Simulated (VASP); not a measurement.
# Al3HRu4 in VASP: a series of runs, part 2 of 2

VASP 6.6.1. The steps go on from the part before.

## Step 4: Single point, PBEsol

INCAR reads:

```
PREC     = Accurate       # precision mode
ENCUT    = 520            # plane-wave cutoff, eV
EDIFF    = 1E-6           # SCF threshold, eV
ISMEAR   = 0              # smearing method
SIGMA    = 0.1            # smearing width, eV
LREAL    = F              # projectors in reciprocal space
LASPH    = T              # aspherical terms in the spheres
NELM     = 60             # most SCF steps
ALGO     = Fast           # electronic algorithm
ISIF     = 2              # what is computed and relaxed
LWAVE    = F              # write WAVECAR
LCHARG   = T              # write CHGCAR
LDIPOL   = T            
IDIPOL   = 3            
DIPOL    = 0.5 0.5 0.491
GGA      = PS             # functional
LELF     = T              # ELF
LVHAR    = T            
LVACPOTAV= T            
NBANDS   = 43             # bands
```

KPOINTS reads:

```
regular mesh
0
Gamma
  10 10 1
```

POSCAR reads:

```
Al3HRu4
1.0
    2.9764078218      0.0000000000      0.0000000000
    0.0000000000      2.9764078218      0.0000000000
    0.0000000000      0.0000000000     27.9292234653
Ru Al H
4 3 1
Direct
    0.5000000000      0.5000000000      0.3043407207
    0.5000000000      0.5000000000      0.4109103798
    0.5000000000      0.5000000000      0.5160046775
    0.5000000000      0.5000000000      0.6251991608
    0.0000000000      0.0000000000      0.3576255503
    0.0000000000      0.0000000000      0.4637380233
    0.0000000000      0.0000000000      0.5711135352
    0.5000000000      0.5000000000      0.6830319781
```

Potentials or basis: VASP PAW PBE potentials, release 64 (Ru_pv, Al, H).

Command:

```bash
> cat potpaw_PBE.64/Ru_pv/POTCAR potpaw_PBE.64/Al/POTCAR potpaw_PBE.64/H/POTCAR > POTCAR
> mpirun -np 1 vasp_std > vasp.out
```

OUTCAR:

```text
PREC = Accurate
   ENCUT = 520
   EDIFF = 1E-6
   ISMEAR = 0
   LREAL = F
   LASPH = T
   NELM = 60
   ISIF = 2
   GGA = PS

 ion  position               nearest neighbor table
   1  0.500  0.500  0.304-   5 2.58   5 2.58   5 2.58   5 2.58   2 2.98
   2  0.500  0.500  0.411-   6 2.57   6 2.57   6 2.57   6 2.57   5 2.58   5 2.58   5 2.58   5 2.58
                             3 2.94   1 2.98
   3  0.500  0.500  0.516-   6 2.56   6 2.56   6 2.56   6 2.56   7 2.61   7 2.61   7 2.61   7 2.61
                             2 2.94   4 3.05
   4  0.500  0.500  0.625-   8 1.62   7 2.59   7 2.59   7 2.59   7 2.59   3 3.05
   5  0.000  0.000  0.358-   2 2.58   2 2.58   2 2.58   2 2.58   1 2.58   1 2.58   1 2.58   1 2.58
                             6 2.96
   6  0.000  0.000  0.464-   3 2.56   3 2.56   3 2.56   3 2.56   2 2.57   2 2.57   2 2.57   2 2.57
                             5 2.96   7 3.00
   7  0.000  0.000  0.571-   4 2.59   4 2.59   4 2.59   4 2.59   3 2.61   3 2.61   3 2.61   3 2.61
                             6 3.00
   8  0.500  0.500  0.683-   4 1.62

  LATTYP: Found a simple tetragonal cell.
 ALAT       =     2.9764078218
 C/A-ratio  =     9.3835338225
[... 204 lines left out ...]
      1     -41.2214      2.00000
      2     -41.0569      2.00000
      3     -41.0097      2.00000
      4     -40.9738      2.00000
      5     -40.9738      2.00000
      6     -40.9588      2.00000
[... 955 lines left out ...]
     42       5.4973      0.00000
     43       5.6047      0.00000

------------------------ aborting loop because EDIFF is reached ----------------------------------------

  FORCE on cell =-STRESS in cart. coord.  units (eV):
  Direction    XX          YY          ZZ          XY          YZ          ZX
  --------------------------------------------------------------------------------------
  -------------------------------------------------------------------------------------
  Total       -6.4341226     -6.4341226     -1.8480783      0.0000000      0.0000000      0.0000000
  in kB      -41.6635411    -41.6635411    -11.9670528      0.0000000      0.0000000      0.0000000
  external PRESSURE =     -31.7647117 kB  Pullay stress =       0.0000000 kB

 VOLUME and BASIS-vectors are now :
 -----------------------------------------------------------------------------
  energy-cutoff  :      520.00
  volume of cell :      247.43
      direct lattice vectors                 reciprocal lattice vectors
     2.976407822  0.000000000  0.000000000     0.335975464  0.000000000  0.000000000
     0.000000000  2.976407822  0.000000000     0.000000000  0.335975464  0.000000000
     0.000000000  0.000000000 27.929223465     0.000000000  0.000000000  0.035804791

 POSITION                                       TOTAL-FORCE (eV/Angst)
 -----------------------------------------------------------------------------------
      1.48820      1.48820      8.50000        -0.000000      0.000000      0.798346
      1.48820      1.48820     11.47641        -0.000000     -0.000000     -0.483772
      1.48820      1.48820     14.41161        -0.000000     -0.000000      0.005637
      1.48820      1.48820     17.46133        -0.000000      0.000000      0.032480
      0.00000      0.00000      9.98820        -0.000000      0.000000     -0.336783
      0.00000      0.00000     12.95184         0.000000      0.000000      0.011258
      0.00000      0.00000     15.95076        -0.000000      0.000000     -0.022629
      1.48820      1.48820     19.07655        -0.000000      0.000000     -0.004537
 -----------------------------------------------------------------------------------
    total drift:                                0.000000     -0.000000      0.001101

  FREE ENERGIE OF THE ION-ELECTRON SYSTEM (eV)
  ---------------------------------------------------
  free  energy   TOTEN  =       -55.5206992365 eV

  energy  without entropy=      -55.4841670863  energy(sigma->0) =      -55.50243316

 vacuum level on the upper side and lower side of the slab         7.129         5.286
```

OSZICAR:

```text
N       E                     dE             d eps       ncg     rms          rms(c)
DAV:   1     0.501187576737E+03    0.50119E+03   -0.38194E+04  2374   0.136E+03
DAV:   2    -0.433350576852E+02   -0.54452E+03   -0.52532E+03  2038   0.367E+02
DAV:   3    -0.603708488123E+02   -0.17036E+02   -0.16390E+02  2187   0.618E+01
DAV:   4    -0.608570057603E+02   -0.48616E+00   -0.48451E+00  2460   0.942E+00
[... 25 lines left out ...]
RMM:  30    -0.555206895775E+02   -0.30564E-05   -0.55391E-07  1022   0.210E-03    0.206E-03
RMM:  31    -0.555206927785E+02   -0.32010E-05   -0.21729E-07   857   0.158E-03    0.157E-03
RMM:  32    -0.555206967420E+02   -0.39635E-05   -0.22352E-07   991   0.153E-03    0.342E-03
RMM:  33    -0.555206987311E+02   -0.19891E-05   -0.12022E-07   651   0.111E-03    0.131E-03
RMM:  34    -0.555206992365E+02   -0.50546E-06   -0.52334E-08   561   0.103E-03
   1 F= -.55520699E+02 E0= -.55502433E+02  d E =-.365322E-01
```

It took 11 min on 1 thread of Oxide Virtual Turin-like, shared host; peak memory 0.43 GiB.

Results:

```
Free energy            : -55.5207 eV
Largest force          : 0.798 eV/Å
Band gap on the k mesh : zero (bands 33 and 34 overlap by 2.25 eV)
```

Forces on the atoms (eV/Å):
```
Ru   0.000  0.000  0.798
Ru   0.000  0.000 -0.484
Ru   0.000  0.000  0.006
Ru   0.000  0.000  0.032
Al   0.000  0.000 -0.337
Al   0.000  0.000  0.011
Al   0.000  0.000 -0.023
H    0.000  0.000 -0.005
```

Levels at points of the mesh, in eV from the Fermi level:
| k point | band 29 | band 30 | band 31 | band 32 | band 33 | band 34 | band 35 | band 36 | band 37 | band 38 |
| --- | --- | --- | --- | --- | --- | --- | --- | --- | --- | --- |
| (0.00, 0.00, 0.00) | -0.14 | -0.14 | -0.09 | 0.18 | 0.18 | 0.19 | 0.36 | 0.66 | 0.69 | 2.62 |
| (0.50, 0.00, 0.00) | -0.88 | -0.75 | -0.70 | -0.43 | -0.04 | 0.14 | 0.20 | 0.42 | 1.11 | 2.02 |
| (0.50, 0.50, 0.00) | 0.33 | 0.73 | 1.52 | 1.62 | 1.75 | 1.78 | 2.15 | 2.15 | 3.19 | 3.37 |

Caveat: the PAW data sets were made with another functional, which shifts forces and pressure a little.
